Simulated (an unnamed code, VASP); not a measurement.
Co: VASP beside the unnamed code

Contents of INCAR:

```
PREC     = Accurate       # precision mode
ENCUT    = 520            # plane-wave cutoff, eV
EDIFF    = 1E-7           # SCF threshold, eV
ISMEAR   = 0              # smearing method
SIGMA    = 0.15           # smearing width, eV
LREAL    = F              # projectors in reciprocal space
LASPH    = T              # aspherical terms in the spheres
NELM     = 150            # most SCF steps
ALGO     = Fast           # electronic algorithm
ISIF     = 2              # what is computed and relaxed
LWAVE    = F              # write WAVECAR
LCHARG   = F              # write CHGCAR
ISPIN    = 2              # spin polarisation
MAGMOM   = 1.8 1.8        # initial moments
LORBIT   = 11             # projections on sites
LMAXMIX  = 4              # l up to which the mixer works
GGA      = PS             # functional
NBANDS   = 20             # bands
```

File KPOINTS:

```
Automatic mesh
0
Gamma
  18 18 8
```

POSCAR

```
Co
1.0
    2.4564188806      0.0000000000      0.0000000000
   -1.2282094403      2.1273211530      0.0000000000
    0.0000000000      0.0000000000      3.9694710771
Co
2
Direct
    0.6666666667      0.3333333333      0.2500068794
    0.3333333333      0.6666666667      0.7499931206
```

Input for the unnamed code:

```yaml
crystal:
  lattice:
    - [2.4564189009, 0.0, 0.0]
    - [-1.2282094504, 2.1273211705, 0.0]
    - [0.0, 0.0, 3.9694710922]
  atoms:
    - { symbol: Co, position: [0.6666666667, 0.3333333333, 0.2500068773], spin: 1.8 }
    - { symbol: Co, position: [0.3333333333, 0.6666666667, 0.7499931227], spin: 1.8 }
basis:
  ecutwfc: 420
kpoints:
  mp_grid: { grid: [18, 18, 8] }
hamiltonian:
  xc: pbesol
scf:
  occupations: { method: gaussian, width: 0.15 }
output:
  forces: true
  stress: true
  eigenvalues: true
  populations: true
  write_density: true
  write_potential: true
  elf: true
  volumetric_format: npy
magnetization:
  spin_polarized: true
```

Alike in both runs: task single point; functional PBEsol; k mesh 18 × 18 × 8; occupations gaussian, width 0.15 eV; collinear spin.

|  | VASP | unnamed code |
| --- | --- | --- |
| version | VASP 6.6.1 | unnamed code |
| potentials or method | VASP PAW PBE potentials, release 64 (Co) | scalar-relativistic, plane waves, PAW |
| plane-wave cutoff (eV) | 520 | 420 |
| valence electrons in the cell | 18 | 34 |

The unnamed code gave:

```
gap on the k mesh at the Fermi level (eV)                     : none
pressure (GPa)                                                : 0.0
traceless stress, the component that is largest in VASP (GPa) : 0.06
net moment per atom (μB)                                      : 1.57
size of the moment on the site where the two differ most (μB) : 1.64
```

Question: Estimate VASP's values.

Answer: gap on the k mesh at the Fermi level (eV): none; pressure (GPa): -0.8; traceless stress, the component that is largest in VASP (GPa): -0.05; net moment per atom (μB): 1.57; size of the moment on the site where the two differ most (μB): 1.58.

VASP's potentials were made for PBE, not for PBEsol. Site moments also hang on the region over which each program counts them. A gap of «none» marks a metal or a gap that the smearing closes. VASP's potentials hold 18 valence electrons a cell and the unnamed code's 34, so a difference there can come from the potentials and not from the codes. The unnamed code's warnings: structure snapped to symmetry.

Run times:

- unnamed code: 8.3 s of wall time on 2 threads of an Arm Neoverse V2, started by `dft run input.yaml --threads 2 --pin off --max-ram 5120MiB --backend cpu --events-out ev --progress --plain --runs-dir out`.

Each run was timed once on a host shared with other jobs, which can slow it. A time includes anything else that the run computed. The unnamed code was a development build. These times show the scale of the cost.
